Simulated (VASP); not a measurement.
# AlSi16C16 (a cell with a defect) in VASP: further runs

The runs below take AlSi16C16 (a cell with a defect) through single point, with PBE.

Program: VASP 6.6.1. These are calculated values, not measurements. Logs are shortened: lines on timing, memory, paths and dates and some standing lists are left out, and cuts for length are marked.

## (1) The cell of the first run

The cell holds a defect, 33 atoms: a = 6.188 Å, b = 6.188 Å, c = 10.129 Å, α = 90.00°, β = 90.00°, γ = 120.00°.

## (2) Single point, PBE

The input, INCAR:

```
SYSTEM = AlSi16C16
ALGO     = Normal         ! electronic algorithm
EDIFF    = 1E-6           ! SCF threshold, eV
ENCUT    = 520            ! plane-wave cutoff, eV
GGA      = PE             ! functional
GGA_COMPAT= .FALSE.      
ISIF     = 2              ! what is computed and relaxed
ISMEAR   = -1             ! smearing method
LASPH    = .TRUE.         ! aspherical terms in the spheres
LCHARG   = .FALSE.        ! write CHGCAR
LREAL    = Auto         
LWAVE    = .FALSE.        ! write WAVECAR
NBANDS   = 88             ! bands
NELECT   = 130.0        
NELM     = 120            ! most SCF steps
PREC     = Accurate       ! precision mode
SIGMA    = 0.01           ! smearing width, eV
```

The input, KPOINTS:

```
k-points
0
G
  1 1 1
  0 0 0
```

The input, POSCAR:

```
AlSi16C16
1.0
    6.1879230300      0.0000000600      0.0000000000
   -3.0939615600      5.3588985100      0.0000000000
    0.0000000000      0.0000000000     10.1287833600
Si C Al
16 16 1
Direct
    0.3501494263      0.1609547144      0.9488346881
    0.1701021036      0.3371304731      0.4341632004
   -0.0155906551     -0.0205657933      0.6628081341
    0.0001590124      0.0042482611      0.1949088977
    0.3441032804      0.6751394848      0.9455010202
    0.1644882160      0.8319329022      0.4266073078
   -0.0115313341      0.4999887562      0.6700135405
    0.0014193541      0.4983998101      0.1932042507
    0.8222427665      0.1595766274      1.0371446033
    0.6622406296      0.3344715256      0.4375695325
    0.4879515241     -0.0082362129      0.6829674161
    0.4962701880     -0.0028171890      0.1990996281
    0.8476490230      0.6699678940      0.9351970186
    0.6598000090      0.8279843240      0.4361634407
    0.4980967522      0.4997894558      0.6892325319
    0.5062601685      0.5019464288      0.1912955319
    0.3130823816      0.1677831703      0.7569657408
    0.1777643439      0.3401577742      0.2483194586
    0.0004618067     -0.0039778697      0.4828715183
    0.0104256755      0.0036326494      0.0000026657
    0.3174745974      0.6491613854      0.7561940786
    0.1643201915      0.8327429568      0.2434075162
    0.0014214124      0.5061974947      0.4883535193
    0.0093558226      0.5002085773     -0.0002392193
    0.8297280654      0.1605813114      0.7043336545
    0.6651405552      0.3337900423      0.2513070829
    0.4876015349     -0.0051342695      0.4958681434
    0.4932000485     -0.0095450641      0.0117807831
    0.8319207397      0.6638597360      0.7428215939
    0.6630286436      0.8287757180      0.2508619160
    0.4967559023      0.4992018351      0.5044824061
    0.5129020557      0.5010839381     -0.0018363509
    0.0655127261      0.2582775161      0.8450836291
```

Potentials or basis: VASP PAW PBE potentials, release 64 (Si, C, Al).

Started as:

```bash
> cat potpaw_PBE.64/Si/POTCAR potpaw_PBE.64/C/POTCAR potpaw_PBE.64/Al/POTCAR > POTCAR
> mpirun -np 1 vasp_gam > vasp.out
```

OUTCAR:

```text
SYSTEM = AlSi16C16
   EDIFF = 1E-6
   ENCUT = 520
   GGA = PE
   ISIF = 2
   ISMEAR = -1
   LASPH = .TRUE.
   LREAL = Auto
   NELECT = 130.0
   NELM = 120
   PREC = Accurate

 ion  position               nearest neighbor table
   1  0.350  0.161  0.949-  28 1.80  32 1.89  20 1.89  17 1.96  33 2.37   5 2.99  12 3.03   9 3.06
                            16 3.06  13 3.08  13 3.12   4 3.12
   2  0.170  0.337  0.434-  18 1.88  31 1.89  23 1.89  19 1.89   3 3.01   4 3.01   8 3.01   7 3.02
                            14 3.03  16 3.05  10 3.05   6 3.08   6 3.11  15 3.12  10 3.13
   3  0.984  0.979  0.663-  19 1.83  25 1.85  29 1.88  17 2.01  33 2.40  14 2.88   6 2.97   7 2.98
                            15 3.00   2 3.01  11 3.09  11 3.12
   4  0.000  0.004  0.195-  22 1.86  18 1.88  30 1.89  20 1.98   9 2.40   6 2.96   2 3.01  14 3.05
                             8 3.05  16 3.08  12 3.09  12 3.10  16 3.11   1 3.12   8 3.13
   5  0.344  0.675  0.946-  28 1.82  24 1.88  32 1.91  21 1.92  33 2.49   1 2.99  13 3.06  16 3.07
                            12 3.10   8 3.11   9 3.12  13 3.13  15 3.14
   6  0.164  0.832  0.427-  19 1.85  23 1.85  22 1.86  27 1.87  12 2.91   4 2.96   8 2.96   3 2.97
                             7 3.04  14 3.08   2 3.08  10 3.10  10 3.10   2 3.11  14 3.11  11 3.12
   7  0.988  0.500  0.670-  23 1.84  25 1.85  29 1.87  21 1.97  33 2.51  10 2.93   3 2.98   2 3.02
                            15 3.04   6 3.04  11 3.07  11 3.12
   8  0.001  0.498  0.193-  22 1.86  18 1.88  26 1.90  24 1.96   9 2.41   6 2.96   2 3.01   4 3.05
                            10 3.07  12 3.07  16 3.08   5 3.11  16 3.11  12 3.11   4 3.13  13 3.14
   9  0.822  0.160  0.037-  28 1.78  24 1.87  20 1.88  33 2.35  12 2.40   4 2.40   8 2.41   1 3.06
                             5 3.12
  10  0.662  0.334  0.438-  26 1.89  23 1.89  31 1.89  27 1.91   7 2.93  12 3.02  16 3.04   2 3.05
                            14 3.06   8 3.07  11 3.09   6 3.10   6 3.10  15 3.10  14 3.13   2 3.13
  11  0.488  0.992  0.683-  25 1.84  27 1.90  21 1.98  17 2.02   7 3.07  15 3.08  14 3.08   3 3.09
                            10 3.09  15 3.11   3 3.12   6 3.12   7 3.12
  12  0.496  0.997  0.199-  22 1.83  30 1.87  26 1.88  28 1.90   9 2.40   6 2.91  14 2.99  10 3.02
                             1 3.03   8 3.07   4 3.09  16 3.09   5 3.10   4 3.10  16 3.10   8 3.11
  13  0.848  0.670  0.935-  24 1.89  32 1.90  20 1.90  29 1.95   5 3.06   1 3.08  15 3.12   1 3.12
                             5 3.13   8 3.14
  14  0.660  0.828  0.436-  30 1.88  19 1.89  31 1.89  27 1.92   3 2.88  12 2.99   2 3.03  16 3.03
                             4 3.05  10 3.06   6 3.08  11 3.08  15 3.11   6 3.11  10 3.13
  15  0.498  0.500  0.689-  29 1.87  31 1.87  21 1.90  17 1.91  33 2.81   3 3.00   7 3.04  11 3.08
                            10 3.10  14 3.11  11 3.11  13 3.12   2 3.12   5 3.14
  16  0.506  0.502  0.191-  18 1.85  30 1.85  26 1.86  32 1.96  14 3.03  10 3.04   2 3.05   1 3.06
                             5 3.07   8 3.08   4 3.08  12 3.09  12 3.10   4 3.11   8 3.11
  17  0.313  0.168  0.757-  15 1.91   1 1.96   3 2.01  11 2.02  33 2.08
  18  0.178  0.340  0.248-  16 1.85   8 1.88   4 1.88   2 1.88
  19  0.000  0.996  0.483-   3 1.83   6 1.85  14 1.89   2 1.89
  20  0.010  0.004  0.000-   9 1.88   1 1.89  13 1.90   4 1.98  33 2.13
  21  0.317  0.649  0.756-  15 1.90   5 1.92   7 1.97  11 1.98  33 2.31
  22  0.164  0.833  0.243-  12 1.83   6 1.86   8 1.86   4 1.86
  23  0.001  0.506  0.488-   7 1.84   6 1.85  10 1.89   2 1.89
  24  0.009  0.500  1.000-   9 1.87   5 1.88  13 1.89   8 1.96  33 2.31
  25  0.830  0.161  0.704-  11 1.84   3 1.85   7 1.85  33 1.91
  26  0.665  0.334  0.251-  16 1.86  12 1.88  10 1.89   8 1.90
  27  0.488  0.995  0.496-   6 1.87  11 1.90  10 1.91  14 1.92
  28  0.493  0.990  0.012-   9 1.78   1 1.80   5 1.82  12 1.90
  29  0.832  0.664  0.743-   7 1.87  15 1.87   3 1.88  13 1.95
  30  0.663  0.829  0.251-  16 1.85  12 1.87  14 1.88   4 1.89
  31  0.497  0.499  0.504-  15 1.87   2 1.89  14 1.89  10 1.89
[... 45 lines left out ...]
   TEBEG  =    0.0;   TEEND  =   0.0 temperature during run
   PSTRESS=    0.0 pullay stress
   NELECT =     130.0000    total number of electrons
   NUPDOWN=      -1.0000    fix difference up-down
   EMIN   =  10.00;   EMAX   =-10.00  energy-range for DOS
   EFERMI =   0.00;   METHOD = LEGACY
   ISMEAR =    -1;   SIGMA  =   0.01  broadening in eV -4-tet -1-fermi 0-gaus
   EFERMI_NEDOS =   21; number of points for ismear=-14 and -15
   IALGO  =     38    algorithm
   IMIX   =      4    mixing-type and parameters
     AMIX     =   0.40;   BMIX     =  1.00
     AMIX_MAG =   1.60;   BMIX_MAG =  1.00
  volume/ion in A,a.u.               =      10.18        68.68
  Fermi-wavevector in a.u.,A,eV,Ry     =   1.193063  2.254562 19.366523  1.423399
  Thomas-Fermi vector in A             =   2.329086
   LORBIT       =      0    0 simple, 1 ext, 2 COOP (PROOUT), +10 PAW based schemes
   GGA     = PE    functional components
   LHFCALC =     F    Hartree Fock is set to
   AEXX    =    0.0000 exact exchange contribution
   IVDW    =     0    specifies the selected vdW correction
   LEPSILON=     F    determine dielectric tensor
   LRPA    =     F    only Hartree local field effects (RPA)
 non-spin polarized calculation
  energy-cutoff  :      520.00
  volume of cell :      335.88
 maximum number of plane-waves:      4519
 NGX is ok and might be reduce to    48

 number of electron     130.0000000 magnetization

 Free energy of the ion-electron system (eV)
  ---------------------------------------------------
  ext. energy  EPLUGINS =         0.00000000
  ---------------------------------------------------
  free energy    TOTEN  =      -228.63340122 eV

  energy without entropy =     -228.63340122  energy(sigma->0) =     -228.63340122

 E-fermi :   9.4860     XC(G=0): -11.3510

 val. band max:        9.2384265999   @ k =   0.0000   0.0000   0.0000
 cond. band min:      10.1988298486   @ k =   0.0000   0.0000   0.0000
 fundamental gap:      0.9604032487
 Fermi energy:         9.4860388175

 k-point     1 :       0.0000    0.0000    0.0000
  band No.  band energies     occupation
      1      -7.0779      2.00000
      2      -6.0158      2.00000
      3      -5.7392      2.00000
      4      -3.8176      2.00000
      5      -3.7076      2.00000
      6      -3.4789      2.00000
[... 69 lines left out ...]
     76      12.6919      0.00000
     77      13.0492      0.00000
 [bands above 77 left out]

------------------------ aborting loop because EDIFF is reached ----------------------------------------

  FORCE on cell =-STRESS in cart. coord.  units (eV):
  Direction    XX          YY          ZZ          XY          YZ          ZX
  --------------------------------------------------------------------------------------
  -------------------------------------------------------------------------------------
  Total       16.8303726     14.0130777      6.4441321      1.6404921      1.6582598      2.4066947
  in kB       80.2835548     66.8446098     30.7395351      7.8254081      7.9101630     11.4803168
  external PRESSURE =      59.2892332 kB  Pullay stress =       0.0000000 kB

 VOLUME and BASIS-vectors are now :
 -----------------------------------------------------------------------------
  energy-cutoff  :      520.00
  volume of cell :      335.88
      direct lattice vectors                 reciprocal lattice vectors
     6.187923030  0.000000060  0.000000000     0.161605112  0.093302757  0.000000000
    -3.093961560  5.358898510  0.000000000    -0.000000002  0.186605511  0.000000000
     0.000000000  0.000000000 10.128783360     0.000000000  0.000000000  0.098728541

 POSITION                                       TOTAL-FORCE (eV/Angst)
 -----------------------------------------------------------------------------------
      1.66871      0.86254      9.61054        -0.016944     -0.028349      0.022348
      0.00951      1.80665      4.39754        -0.005648     -0.067584      0.010276
      3.06112      5.24869      6.71344        -0.066926     -0.089750      0.233990
     -0.01216      0.02277      1.97419         0.008749     -0.031087     -0.072799
      0.04043      3.61800      9.57678         0.001453      0.015481      0.069259
     -1.55613      4.45824      4.32101        -0.031102     -0.013781      0.040327
[... 25 lines left out ...]
      1.62346      2.68526     10.11018        -0.006117      0.011401      0.016663
     -0.39371      1.38408      8.55967         0.116093      1.002715     -0.008392
 -----------------------------------------------------------------------------------
    total drift:                                0.021225      0.005845     -0.018916

  FREE ENERGIE OF THE ION-ELECTRON SYSTEM (eV)
  ---------------------------------------------------
  free  energy   TOTEN  =      -228.6334012176 eV

  energy  without entropy=     -228.6334012176  energy(sigma->0) =     -228.63340122
```

It took 2.6 min on 1 thread of Intel Xeon 8259CL, shared host; peak memory 0.37 GiB.

What came out:

```
Free energy   : -228.6334 eV
Largest force : 1.009 eV/Å
```

Forces in eV/Å, atoms in the order of the input:
```
Si  -0.017 -0.028  0.022
Si  -0.006 -0.068  0.010
Si  -0.067 -0.090  0.234
Si   0.009 -0.031 -0.073
Si   0.001  0.015  0.069
Si  -0.031 -0.014  0.040
Si  -0.070 -0.060 -0.063
Si  -0.012 -0.035 -0.022
Si   0.006 -0.071 -0.165
Si   0.002 -0.036 -0.008
Si  -0.006 -0.035  0.038
Si  -0.007 -0.020  0.036
Si  -0.014  0.055 -0.066
Si   0.023 -0.007  0.027
Si   0.060 -0.042 -0.060
Si   0.002 -0.003  0.000
C    0.033 -0.015  0.041
C   -0.007 -0.037 -0.019
C    0.002 -0.033  0.160
C   -0.019  0.013 -0.118
C    0.000 -0.103  0.010
C   -0.011 -0.019  0.000
C    0.010 -0.051 -0.042
C   -0.014 -0.042 -0.061
C   -0.027 -0.022  0.124
C    0.009 -0.036 -0.017
C   -0.002 -0.034  0.005
C   -0.013 -0.006  0.025
C    0.052 -0.134 -0.077
C    0.008  0.011  0.000
C   -0.004 -0.035 -0.059
C   -0.006  0.011  0.017
Al   0.116  1.003 -0.008
```

Caveat: the k points lie up to 1.17 Å⁻¹ apart, too coarse for converged energies, forces and pressures; the cell carries a net charge on a neutralising background, which shifts energy and pressure; the cell is charged against a uniform background, so pressure and absolute levels hang on convention.

(Continued in part 2 of 2.)
